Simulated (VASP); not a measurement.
# Yb (Im-3m) in VASP: a series of runs

The runs below take Yb through single point, with LDA.

Program: VASP 6.6.1. These are calculated values, not measurements. Logs are shortened: lines on timing, memory, paths and dates and some standing lists are left out, and cuts for length are marked.

## Step 1: The cell of the first run

The structure is cubic, space group Im-3m (No. 229). The conventional cell has a = 4.303 Å, b = 4.303 Å, c = 4.303 Å, α = 90.00°, β = 90.00°, γ = 90.00°. Within 4.9 Å of Yb (site symmetry m-3m) lie 14 Yb at 3.73 to 4.30 Å.

This isn't the form of Yb at room conditions, which is fcc.

## Step 2: Single point, LDA

File INCAR:

```
PREC = Accurate ; ENCUT = 600
EDIFF = 1E-6 ; ISMEAR = 1
SIGMA = 0.3 ; LREAL = F
LASPH = T ; NELM = 200
ALGO = Normal ; ISIF = 2
LWAVE = F ; LCHARG = F
GGA = CA ; NBANDS = 18
GGA_COMPAT = F ; LMAXMIX = 6
```

File KPOINTS:

```
regular mesh
0
Gamma
  9 9 9
```

File POSCAR:

```
Yb
1.0
   -2.1514830000      2.1514830000      2.1514830000
    2.1514830000     -2.1514830000      2.1514830000
    2.1514830000      2.1514830000     -2.1514830000
Yb
1
Direct
    0.0000000000      0.0000000000      0.0000000000
```

Potentials or basis: VASP PAW PBE potentials, release 64 (Yb).

Started as:

```sh
cat potpaw_PBE.64/Yb/POTCAR > POTCAR
mpirun -np 1 vasp_std > vasp.out
```

OUTCAR:

```text
PREC = Accurate
   ENCUT = 600
   EDIFF = 1E-6
   ISMEAR = 1
   LREAL = F
   LASPH = T
   NELM = 200
   ISIF = 2
   GGA = CA

 ion  position               nearest neighbor table
   1  0.000  0.000  0.000-

  LATTYP: Found a body centered cubic cell.
 ALAT       =     4.3029660000

  Lattice vectors:

 A1 = (  -2.1514830000,   2.1514830000,   2.1514830000)
 A2 = (   2.1514830000,  -2.1514830000,   2.1514830000)
 A3 = (   2.1514830000,   2.1514830000,  -2.1514830000)

Analysis of symmetry for initial positions (statically):
=====================================================================
 Subroutine PRICEL returns:
 Original cell was already a primitive cell.

 Routine SETGRP: Setting up the symmetry group for a
 body centered cubic supercell.

 Subroutine GETGRP returns: Found 48 space group operations
 (whereof 48 operations were pure point group operations)
 out of a pool of 48 trial point group operations.

The static configuration has the point symmetry O_h .

Analysis of symmetry for dynamics (positions and initial velocities):
=====================================================================
 Subroutine PRICEL returns:
 Original cell was already a primitive cell.

 Routine SETGRP: Setting up the symmetry group for a
 body centered cubic supercell.

 Subroutine GETGRP returns: Found 48 space group operations
 (whereof 48 operations were pure point group operations)
 out of a pool of 48 trial point group operations.

The dynamic configuration has the point symmetry O_h .

 Subroutine INISYM returns: Found 48 space group operations
 (whereof 48 operations are pure point group operations),
 and found     1 'primitive' translations

----------------------------------------------------------------------------------------

                                     Primitive cell

  volume of cell :      39.8358

  direct lattice vectors                    reciprocal lattice vectors
    -2.151483000  2.151483000  2.151483000     0.000000000  0.232397839  0.232397839
     2.151483000 -2.151483000  2.151483000     0.232397839  0.000000000  0.232397839
     2.151483000  2.151483000 -2.151483000     0.232397839  0.232397839  0.000000000

  length of vectors
     3.726477868  3.726477868  3.726477868     0.328660176  0.328660176  0.328660176

  position of ions in fractional coordinates (direct lattice)
     0.000000000  0.000000000  0.000000000

  ion indices of the primitive-cell ions
   primitive index   ion index
                 1           1

----------------------------------------------------------------------------------------

 KPOINTS: regular mesh

Automatic generation of k-mesh.
 Grid dimensions read from file:
 generate k-points for:    9    9    9

 Generating k-lattice:

  Cartesian coordinates                     Fractional coordinates (reciprocal lattice)
     0.000000000  0.025821982  0.025821982     0.111111111  0.000000000  0.000000000
     0.025821982  0.000000000  0.025821982     0.000000000  0.111111111  0.000000000
     0.025821982  0.025821982  0.000000000     0.000000000  0.000000000  0.111111111

  Length of vectors
     0.036517797  0.036517797  0.036517797

  Shift w.r.t. Gamma in fractional coordinates (k-lattice)
     0.000000000  0.000000000  0.000000000

 Subroutine IBZKPT returns following result:
 ===========================================

 Found     35 irreducible k-points:

 Following reciprocal coordinates:
            Coordinates               Weight
  0.000000  0.000000  0.000000      1.000000
  0.111111  0.000000  0.000000     12.000000
  0.222222  0.000000  0.000000     12.000000
  0.333333  0.000000  0.000000     12.000000
  0.444444  0.000000  0.000000     12.000000
  0.111111  0.111111  0.000000     24.000000
[... 16 lines left out ...]
 -0.333333  0.444444  0.111111     48.000000
 -0.444444 -0.444444  0.111111     24.000000
 [... further k-points ...]
   k-points           NKPTS =     35   k-points in BZ     NKDIM =     35   number of bands    NBANDS=     18
   number of dos      NEDOS =    301   number of ions     NIONS =      1
   total plane-waves  NPLWV =  27000
   dimension x,y,z NGX =    30 NGY =   30 NGZ =   30
   dimension x,y,z NGXF=    60 NGYF=   60 NGZF=   60
   ions per type =               1
   NGX,Y,Z   is equivalent  to a cutoff of  13.38, 13.38, 13.38 a.u.
   NGXF,Y,Z  is equivalent  to a cutoff of  26.77, 26.77, 26.77 a.u.
 SYSTEM =  unknown system
   PREC   = accura    normal or accurate (medium, high low for compatibility)
   ISTART =      0    job   : 0-new  1-cont  2-samecut
   ICHARG =      2    charge: 1-file 2-atom 10-const
   ISPIN  =      1    spin polarized calculation?
   LNONCOLLINEAR =      F non collinear calculations
   LSORBIT =      F    spin-orbit coupling
   LASPH  =      T    aspherical Exc in radial PAW
   ENCUT  =  600.0 eV  44.10 Ry    6.64 a.u.   7.44  7.44  7.44*2*pi/ulx,y,z
   NELM   =    200;   NELMIN=  2; NELMDL= -5     # of ELM steps
   EDIFF  = 0.1E-05   stopping-criterion for ELM
   LREAL  =      F    real-space projection
   EDIFFG = 0.1E-04   stopping-criterion for IOM
   NSW    =      0    number of steps for IOM
   IBRION =     -1    ionic relax: 0-MD 1-quasi-New 2-CG
   NFREE  =      0    steps in history (QN), initial steepest desc. (CG)
   ISIF   =      2    stress and relaxation
   ISYM   =      2    0-nonsym 1-usesym 2-fastsym
   POTIM  = 0.5000    time-step for ionic-motion
   TEBEG  =    0.0;   TEEND  =   0.0 temperature during run
   PSTRESS=    0.0 pullay stress
   NELECT =      24.0000    total number of electrons
   NUPDOWN=      -1.0000    fix difference up-down
   EMIN   =  10.00;   EMAX   =-10.00  energy-range for DOS
   EFERMI =   0.00;   METHOD = LEGACY
   ISMEAR =     1;   SIGMA  =   0.30  broadening in eV -4-tet -1-fermi 0-gaus
   EFERMI_NEDOS =   21; number of points for ismear=-14 and -15
   IALGO  =     38    algorithm
   IMIX   =      4    mixing-type and parameters
     AMIX     =   0.40;   BMIX     =  1.00
     AMIX_MAG =   1.60;   BMIX_MAG =  1.00
  volume/ion in A,a.u.               =      39.84       268.83
  Fermi-wavevector in a.u.,A,eV,Ry     =   1.382677  2.612880 26.011550  1.911795
  Thomas-Fermi vector in A             =   2.507346
   LORBIT       =      0    0 simple, 1 ext, 2 COOP (PROOUT), +10 PAW based schemes
   GGA     = CA    functional components
   LHFCALC =     F    Hartree Fock is set to
   AEXX    =    0.0000 exact exchange contribution
   IVDW    =     0    specifies the selected vdW correction
   LEPSILON=     F    determine dielectric tensor
   LRPA    =     F    only Hartree local field effects (RPA)
 non-spin polarized calculation
 Methfessel and Paxton  Order N= 1 SIGMA  =   0.30
  energy-cutoff  :      600.00
  volume of cell :       39.84
 maximum number of plane-waves:      1346
 NGX is ok and might be reduce to    30

 number of electron      24.0000008 magnetization

 Free energy of the ion-electron system (eV)
  ---------------------------------------------------
  ext. energy  EPLUGINS =         0.00000000
  ---------------------------------------------------
  free energy    TOTEN  =        -3.88549932 eV

  energy without entropy =       -4.03132467  energy(sigma->0) =       -3.93410777

 E-fermi :   0.9588     XC(G=0):  -9.2965

 val. band max:        0.8991209501   @ k =  -0.4444  -0.4444   0.3333
 cond. band min:       0.9814242415   @ k =   0.2222   0.2222   0.2222
 fundamental gap:      0.0823032913
 Fermi energy:         0.9587728165

 k-point     1 :       0.0000    0.0000    0.0000
  band No.  band energies     occupation
      1     -50.4816      2.00000
      2     -22.9152      2.00000
      3     -22.9152      2.00000
      4     -22.9152      2.00000
      5      -3.9178      2.00000
      6       0.6308      2.06460
[... 10 lines left out ...]
     17       5.4191     -0.00000
     18      11.3181      0.00000

 k-point     2 :       0.1111    0.0000    0.0000
  band No.  band energies     occupation
      1     -50.4802      2.00000
      2     -22.9454      2.00000
      3     -22.9252      2.00000
      4     -22.9151      2.00000
      5      -3.6443      2.00000
      6       0.6321      2.06413
[... 10 lines left out ...]
     17       5.4228     -0.00000
     18      11.5573      0.00000

 k-point     3 :       0.2222    0.0000    0.0000
  band No.  band energies     occupation
      1     -50.4767      2.00000
      2     -23.0206      2.00000
      3     -22.9505      2.00000
      4     -22.9150      2.00000
      5      -2.8735      2.00000
      6       0.6369      2.06228
[... 10 lines left out ...]
     17       5.4926     -0.00000
     18      11.2870      0.00000

 k-point     4 :       0.3333    0.0000    0.0000
  band No.  band energies     occupation
      1     -50.4728      2.00000
      2     -23.1042      2.00000
      3     -22.9790      2.00000
      4     -22.9149      2.00000
      5      -1.7771      2.00000
      6       0.6379      2.06182
[... 375 lines left out ...]
      4     -22.9367      2.00000
      5      -0.5264      2.00000
      6       0.6279      2.06554
[... 10 lines left out ...]
     17       7.2639      0.00000
     18       8.1189      0.00000

 k-point    23 :      -0.3333    0.4444    0.1111
  band No.  band energies     occupation
      1     -50.4689      2.00000
      2     -23.1211      2.00000
      3     -23.0235      2.00000
      4     -22.9556      2.00000
      5      -0.5964      2.00000
      6       0.6235      2.06683
[... 10 lines left out ...]
     17       6.7842     -0.00000
     18       8.3111      0.00000

 k-point    24 :      -0.4444   -0.4444    0.1111
  band No.  band energies     occupation
      1     -50.4676      2.00000
      2     -23.1407      2.00000
      3     -23.0369      2.00000
      4     -22.9553      2.00000
      5       0.0872      2.00031
      6       0.6345      2.06324
[... 10 lines left out ...]
     17       7.3573      0.00000
     18       7.7767      0.00000

 [... further k-points ...]

------------------------ aborting loop because EDIFF is reached ----------------------------------------

  FORCE on cell =-STRESS in cart. coord.  units (eV):
  Direction    XX          YY          ZZ          XY          YZ          ZX
  --------------------------------------------------------------------------------------
  -------------------------------------------------------------------------------------
  Total       -0.4309111     -0.4309111     -0.4309111      0.0000000      0.0000000     -0.0000000
  in kB      -17.3310374    -17.3310374    -17.3310374      0.0000000      0.0000000     -0.0000000
  external PRESSURE =     -17.3310374 kB  Pullay stress =       0.0000000 kB

 VOLUME and BASIS-vectors are now :
 -----------------------------------------------------------------------------
  energy-cutoff  :      600.00
  volume of cell :       39.84
      direct lattice vectors                 reciprocal lattice vectors
    -2.151483000  2.151483000  2.151483000     0.000000000  0.232397839  0.232397839
     2.151483000 -2.151483000  2.151483000     0.232397839  0.000000000  0.232397839
     2.151483000  2.151483000 -2.151483000     0.232397839  0.232397839  0.000000000

 POSITION                                       TOTAL-FORCE (eV/Angst)
 -----------------------------------------------------------------------------------
      0.00000      0.00000      0.00000         0.000000      0.000000      0.000000
 -----------------------------------------------------------------------------------
    total drift:                               -0.000000     -0.000000      0.000000

  FREE ENERGIE OF THE ION-ELECTRON SYSTEM (eV)
  ---------------------------------------------------
  free  energy   TOTEN  =        -3.8854993220 eV

  energy  without entropy=       -4.0313246733  energy(sigma->0) =       -3.93410777
```

It took 68 s on 1 thread of Intel Xeon (Emerald Rapids), shared host; peak memory 0.18 GiB.

What came out:

| Quantity | Value |
| --- | --- |
| Free energy | -3.8855 eV |
| Pressure | -1.7 GPa |
| Band gap on the k mesh | zero (bands 12 and 13 overlap by 0.21 eV) |

Caveat: the PAW data sets were made with another functional, which shifts forces and pressure a little; spin-orbit coupling is left out, which moves the levels of the heavy elements. Spin polarisation is off, so any magnetic state and its effect on volume and gap are missing.

## Step 3: Single point, LDA

File INCAR:

```
  PREC = Accurate
  ENCUT = 600
  EDIFF = 1E-6
  ISMEAR = 1
  SIGMA = 0.2
  LREAL = False
  LASPH = True
  NELM = 200
  ALGO = Normal
  ISIF = 2
  LWAVE = False
  LCHARG = True
  GGA = CA
  LELF = True
  LVHAR = True
  NBANDS = 18
  GGA_COMPAT = False
  LMAXMIX = 6
```

KPOINTS is that of step 2.

POSCAR is that of step 2.

Potentials or basis: VASP PAW PBE potentials, release 64 (Yb).

Started as:

```sh
cat potpaw_PBE.64/Yb/POTCAR > POTCAR
mpirun -np 1 vasp_std > vasp.out
```

Wall time 42 s (1 thread of Intel Xeon 8481C, shared host); peak memory 0.18 GiB.

It converged, with:

| Property | Result |
| --- | --- |
| Free energy | -3.9357 eV |
| Pressure | -4.9 GPa |
| Band gap on the k mesh | zero (bands 12 and 13 overlap by 0.21 eV) |

Levels at points of the mesh, in eV from the Fermi level:
```csv
k point,band 8,band 9,band 10,band 11,band 12,band 13,band 14,band 15,band 16,band 17
"(0.00, 0.00, 0.00)",-0.25,-0.14,-0.14,-0.14,-0.11,2.75,2.75,2.75,4.51,4.51
```

Caveat: the cell stands under tension; the PAW data sets were made with another functional, which shifts forces and pressure a little; spin-orbit coupling is left out, which moves the levels of the heavy elements. Spin polarisation is off, so any magnetic state and its effect on volume and gap are missing.

The gap in the log of VASP goes by the Fermi energy; the results here count the filled bands.